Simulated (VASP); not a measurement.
# B17BrN17 (a cell with a defect) in VASP: single point with PBE

Aim: the single point of B17BrN17 (a cell with a defect) with PBE.

Everything below comes from runs of VASP 6.6.1. Logs are shortened: lines on timing, memory, paths and dates and some standing lists are left out, and cuts for length are marked.

### 1 The cell of the first run

The cell holds a defect, 35 atoms: a = 7.465 Å, b = 7.465 Å, c = 6.495 Å, α = 90.00°, β = 90.00°, γ = 120.00°.

### 2 Single point, PBE

File INCAR:

```
SYSTEM = B17BrN17
  PREC = Accurate
  ENCUT = 520
  EDIFF = 1E-7
  ISMEAR = -1
  SIGMA = 0.01
  LREAL = Auto
  LASPH = .True.
  NELM = 80
  ALGO = Normal
  ISIF = 2
  LWAVE = .False.
  LCHARG = .False.
  GGA = PE
  NELECT = 144.0
  NBANDS = 94
```

File KPOINTS:

```
Automatic mesh
0
Gamma
  2 2 2
  0.5 0.5 0.5
```

File POSCAR:

```
B17BrN17
1.0
    7.4650312844      0.0000000000      0.0000000000
   -3.7325156422      6.4649067324      0.0000000000
    0.0000000000      0.0000000000      6.4954828762
B N Br
17 17 1
Direct
    0.1221688863      0.2070066142      0.2621611649
    0.1835612890      0.1172978367      0.7507860355
    0.1214801813      0.5372582559      0.2527519114
    0.2161724447      0.4693714042      0.6819274855
    0.1207426244      0.8715590623      0.2690695867
    0.2139845256      0.7953512092      0.7564925853
    0.4562920671      0.2081902870      0.2878582510
    0.5639134308      0.1200372652      0.7762709255
    0.4515391565      0.5446626332      0.3523154525
    0.4560894961      0.8717691168      0.2553041612
    0.5402894904      0.7893618747      0.6800368872
    0.7881889265      0.2057173106      0.2485995117
    0.8758704656      0.1214184477      0.7070328479
    0.7847865119      0.5372600141      0.2798597218
    0.8876035648      0.4681451047      0.7482973248
    0.7861443536      0.8710479136      0.2539156260
    0.8729860843      0.7820672852      0.7234656673
    0.0976758122      0.2392173486      0.6932892999
    0.2316825301      0.0938436930      0.2845294583
    0.1120594366      0.5743119478      0.7543206219
    0.2314547440      0.4269339062      0.2630483508
    0.0988324566      0.9031277697      0.7516255827
    0.2320959865      0.7612210412      0.2600374284
    0.5654946871      0.0956710125      0.2579912164
    0.4186213356      0.5849410917      0.5955731242
    0.5659832469      0.4272503932      0.3124955308
    0.4382958915      0.9049107580      0.7500408234
    0.5664443388      0.7622908168      0.2588534228
    0.7753234649      0.2379436386      0.7418792338
    0.8994702657      0.0949347892      0.2388638220
    0.7804147186      0.5717730232      0.7349565656
    0.8974426990      0.4280086551      0.2522700947
    0.7645307030      0.8996339282      0.6967742342
    0.8983831407      0.7610413623      0.2665574541
    0.4534045268      0.2965584667      0.8597960340
```

Potentials or basis: VASP PAW PBE potentials, release 64 (B, N, Br).

Run with:

```bash
$ cat potpaw_PBE.64/B/POTCAR potpaw_PBE.64/N/POTCAR potpaw_PBE.64/Br/POTCAR > POTCAR
$ mpirun -np 1 vasp_std > vasp.out
```

OUTCAR:

```text
SYSTEM = B17BrN17
   PREC = Accurate
   ENCUT = 520
   EDIFF = 1E-7
   ISMEAR = -1
   LREAL = Auto
   LASPH = .True.
   NELM = 80
   ISIF = 2
   GGA = PE
   NELECT = 144.0

 ion  position               nearest neighbor table
   1  0.122  0.207  0.262-  21 1.42  19 1.45  30 1.45
   2  0.184  0.117  0.751-  22 1.39  18 1.40  35 1.91
   3  0.121  0.537  0.253-  21 1.43  32 1.45  23 1.45
   4  0.216  0.469  0.682-  25 1.43  20 1.43  18 1.49
   5  0.121  0.872  0.269-  23 1.43  34 1.44  19 1.44
   6  0.214  0.795  0.756-  20 1.43  22 1.44  27 1.45
   7  0.456  0.208  0.288-  26 1.43  24 1.45  19 1.45
   8  0.564  0.120  0.776-  29 1.39  27 1.41  35 1.95
   9  0.452  0.545  0.352-  26 1.52  28 1.53  21 1.54  25 1.65
  10  0.456  0.872  0.255-  28 1.42  24 1.45  23 1.45
  11  0.540  0.789  0.680-  25 1.44  33 1.45  27 1.48
  12  0.788  0.206  0.249-  30 1.44  32 1.44  24 1.44
  13  0.876  0.121  0.707-  29 1.42  33 1.44  18 1.44
  14  0.785  0.537  0.280-  26 1.43  32 1.45  34 1.45
  15  0.888  0.468  0.748-  31 1.37  20 1.45  29 1.49
[... 13 lines left out ...]
  29  0.775  0.238  0.742-   8 1.39  13 1.42  15 1.49
  30  0.899  0.095  0.239-  12 1.44   1 1.45  16 1.45
  31  0.780  0.572  0.735-  17 1.36  15 1.37
  32  0.897  0.428  0.252-  12 1.44  14 1.45   3 1.45
  33  0.765  0.900  0.697-  13 1.44  11 1.45  17 1.47
  34  0.898  0.761  0.267-   5 1.44  16 1.44  14 1.45
  35  0.453  0.297  0.860-   2 1.91   8 1.95

  LATTYP: Found a hexagonal cell.
 ALAT       =     7.4650312844
 C/A-ratio  =     0.8701213202

  Lattice vectors:

 A1 = (   7.4650312844,   0.0000000000,   0.0000000000)
 A2 = (  -3.7325156422,   6.4649067324,   0.0000000000)
 A3 = (   0.0000000000,   0.0000000000,   6.4954828762)

Analysis of symmetry for initial positions (statically):
=====================================================================
 Subroutine PRICEL returns:
 Original cell was already a primitive cell.

 Routine SETGRP: Setting up the symmetry group for a
 hexagonal supercell.

 Subroutine GETGRP returns: Found  1 space group operations
 (whereof  1 operations were pure point group operations)
 out of a pool of 24 trial point group operations.

The static configuration has the point symmetry C_1 .

Analysis of symmetry for dynamics (positions and initial velocities):
=====================================================================
 Subroutine PRICEL returns:
 Original cell was already a primitive cell.

 Routine SETGRP: Setting up the symmetry group for a
 hexagonal supercell.

[... 162 lines left out ...]
   NFREE  =      0    steps in history (QN), initial steepest desc. (CG)
   ISIF   =      2    stress and relaxation
   ISYM   =      2    0-nonsym 1-usesym 2-fastsym
   POTIM  = 0.5000    time-step for ionic-motion
   TEBEG  =    0.0;   TEEND  =   0.0 temperature during run
   PSTRESS=    0.0 pullay stress
   NELECT =     144.0000    total number of electrons
   NUPDOWN=      -1.0000    fix difference up-down
   EMIN   =  10.00;   EMAX   =-10.00  energy-range for DOS
   EFERMI =   0.00;   METHOD = LEGACY
   ISMEAR =    -1;   SIGMA  =   0.01  broadening in eV -4-tet -1-fermi 0-gaus
   EFERMI_NEDOS =   21; number of points for ismear=-14 and -15
   IALGO  =     38    algorithm
   IMIX   =      4    mixing-type and parameters
     AMIX     =   0.40;   BMIX     =  1.00
     AMIX_MAG =   1.60;   BMIX_MAG =  1.00
  volume/ion in A,a.u.               =       8.96        60.44
  Fermi-wavevector in a.u.,A,eV,Ry     =   1.263166  2.387038 21.709310  1.595589
  Thomas-Fermi vector in A             =   2.396537
   LORBIT       =      0    0 simple, 1 ext, 2 COOP (PROOUT), +10 PAW based schemes
   GGA     = PE    functional components
   LHFCALC =     F    Hartree Fock is set to
   AEXX    =    0.0000 exact exchange contribution
   IVDW    =     0    specifies the selected vdW correction
   LEPSILON=     F    determine dielectric tensor
   LRPA    =     F    only Hartree local field effects (RPA)
 non-spin polarized calculation
  energy-cutoff  :      520.00
  volume of cell :      313.48
 maximum number of plane-waves:      8452
   NGX = 27   NGY = 27   NGZ = 25

 number of electron     144.0000001 magnetization

 Free energy of the ion-electron system (eV)
  ---------------------------------------------------
  ext. energy  EPLUGINS =         0.00000000
  ---------------------------------------------------
  free energy    TOTEN  =      -287.96682997 eV

  energy without entropy =     -287.96682997  energy(sigma->0) =     -287.96682997

 E-fermi :   4.5277     XC(G=0): -10.3801

 val. band max:        4.2893939300   @ k =  -0.2500   0.2500   0.2500
 cond. band min:       6.6425088817   @ k =   0.0000   0.2500   0.2500
 fundamental gap:      2.3531149517
 Fermi energy:         4.5277406211

 k-point     1 :       0.2500    0.2500    0.2500
  band No.  band energies     occupation
      1     -14.9077      2.00000
      2     -14.4504      2.00000
      3     -14.3875      2.00000
      4     -14.0746      2.00000
      5     -13.9335      2.00000
      6     -13.6834      2.00000
[... 1033 lines left out ...]
     83       9.5280      0.00000
     84       9.9192      0.00000
 [bands above 84 left out]

------------------------ aborting loop because EDIFF is reached ----------------------------------------

  FORCE on cell =-STRESS in cart. coord.  units (eV):
  Direction    XX          YY          ZZ          XY          YZ          ZX
  --------------------------------------------------------------------------------------
  -------------------------------------------------------------------------------------
  Total       37.5624698     28.0505732     18.9581510      4.2563714     -1.0703577      0.4760120
  in kB      191.9815018    143.3662694     96.8949679     21.7542824     -5.4705903      2.4328938
  external PRESSURE =     144.0809130 kB  Pullay stress =       0.0000000 kB

 VOLUME and BASIS-vectors are now :
 -----------------------------------------------------------------------------
  energy-cutoff  :      520.00
  volume of cell :      313.48
      direct lattice vectors                 reciprocal lattice vectors
     7.465031284  0.000000000  0.000000000     0.133957911  0.077340636  0.000000000
    -3.732515642  6.464906732  0.000000000     0.000000000  0.154681273  0.000000000
     0.000000000  0.000000000  6.495482876     0.000000000  0.000000000  0.153953142

 POSITION                                       TOTAL-FORCE (eV/Angst)
 -----------------------------------------------------------------------------------
      0.13934      1.33828      1.70286        -0.109343      0.064009     -0.005889
      0.93247      0.75832      4.87672         0.189311      0.101956      0.081233
     -1.09847      3.47332      1.64175        -0.157352      0.062503     -0.023369
     -0.13820      3.03444      4.42945         0.178514     -0.132200     -0.137784
     -2.35176      5.63455      1.74774        -0.161920      0.081688     -0.038935
     -1.37126      5.14187      4.91378         0.153150     -0.054863      0.023579
[... 27 lines left out ...]
      3.86586      4.92006      1.73142         0.132263     -0.079216      0.011775
      2.27777      1.91722      5.58479        -0.275377     -0.166308      0.218440
 -----------------------------------------------------------------------------------
    total drift:                                0.000848      0.006532      0.003017

  FREE ENERGIE OF THE ION-ELECTRON SYSTEM (eV)
  ---------------------------------------------------
  free  energy   TOTEN  =      -287.9668299656 eV

  energy  without entropy=     -287.9668299656  energy(sigma->0) =     -287.96682997
```

OSZICAR:

```text
N       E                     dE             d eps       ncg     rms          rms(c)
DAV:   1     0.759668688591E+03    0.75967E+03   -0.74315E+04  2264   0.144E+03
DAV:   2    -0.253803486780E+03   -0.10135E+04   -0.95933E+03  2818   0.330E+02
DAV:   3    -0.321335537603E+03   -0.67532E+02   -0.66854E+02  2688   0.885E+01
DAV:   4    -0.322693385896E+03   -0.13578E+01   -0.13536E+01  2712   0.131E+01
DAV:   5    -0.322727624579E+03   -0.34239E-01   -0.34213E-01  2728   0.194E+00    0.356E+01
DAV:   6    -0.291097990280E+03    0.31630E+02   -0.88222E+01  2552   0.300E+01    0.167E+01
DAV:   7    -0.288649785132E+03    0.24482E+01   -0.71181E+00  2672   0.912E+00    0.110E+01
DAV:   8    -0.287955063817E+03    0.69472E+00   -0.20338E+00  2528   0.509E+00    0.168E+00
DAV:   9    -0.287961771876E+03   -0.67081E-02   -0.21565E-01  2664   0.181E+00    0.886E-01
DAV:  10    -0.287964082658E+03   -0.23108E-02   -0.26903E-02  2576   0.635E-01    0.438E-01
DAV:  11    -0.287965926586E+03   -0.18439E-02   -0.72930E-03  2592   0.332E-01    0.176E-01
DAV:  12    -0.287966649414E+03   -0.72283E-03   -0.13321E-03  2512   0.150E-01    0.968E-02
DAV:  13    -0.287966763141E+03   -0.11373E-03   -0.23523E-04  2640   0.608E-02    0.447E-02
DAV:  14    -0.287966819201E+03   -0.56060E-04   -0.66286E-05  2552   0.311E-02    0.132E-02
DAV:  15    -0.287966826556E+03   -0.73552E-05   -0.77271E-06  2672   0.116E-02    0.628E-03
DAV:  16    -0.287966829653E+03   -0.30972E-05   -0.36499E-06  2400   0.760E-03    0.151E-03
DAV:  17    -0.287966829924E+03   -0.27126E-06   -0.55335E-07  2640   0.277E-03    0.102E-03
DAV:  18    -0.287966829966E+03   -0.41218E-07   -0.44139E-08  1576   0.864E-04
   1 F= -.28796683E+03 E0= -.28796683E+03  d E =-.288726E-11
```

It took 17 min on 1 thread of Intel Xeon Platinum 8488C (Sapphire Rapids), shared host; peak memory 0.51 GiB.

What came out:

```
Free energy   : -287.9668 eV
Largest force : 0.389 eV/Å
```

Forces in eV/Å, atoms in the order of the input:
```
B   -0.109  0.064 -0.006
B    0.189  0.102  0.081
B   -0.157  0.063 -0.023
B    0.179 -0.132 -0.138
B   -0.162  0.082 -0.039
B    0.153 -0.055  0.024
B   -0.194  0.090  0.087
B    0.080 -0.131 -0.064
B   -0.091  0.058 -0.042
B   -0.144  0.081  0.000
B    0.128 -0.147 -0.127
B   -0.130  0.083 -0.013
B    0.061 -0.035  0.056
B   -0.180  0.116  0.024
B    0.157 -0.083  0.021
B   -0.144  0.102 -0.041
B    0.025  0.012 -0.042
N    0.035  0.047 -0.002
N    0.077 -0.013 -0.024
N   -0.297  0.069  0.030
N    0.091 -0.068  0.110
N    0.029  0.187 -0.153
N    0.166 -0.082 -0.006
N    0.199 -0.098 -0.041
N   -0.112  0.107  0.037
N    0.141 -0.079  0.013
N   -0.200  0.113  0.076
N    0.133 -0.061  0.087
N   -0.062  0.102  0.038
N    0.089 -0.102 -0.135
N   -0.015 -0.020 -0.062
N    0.204 -0.110 -0.022
N    0.004 -0.014  0.067
N    0.132 -0.079  0.012
Br  -0.275 -0.166  0.218
```

Caveat: the cell carries a net charge on a neutralising background, which shifts energy and pressure; the cell is charged against a uniform background, so pressure and absolute levels hang on convention.
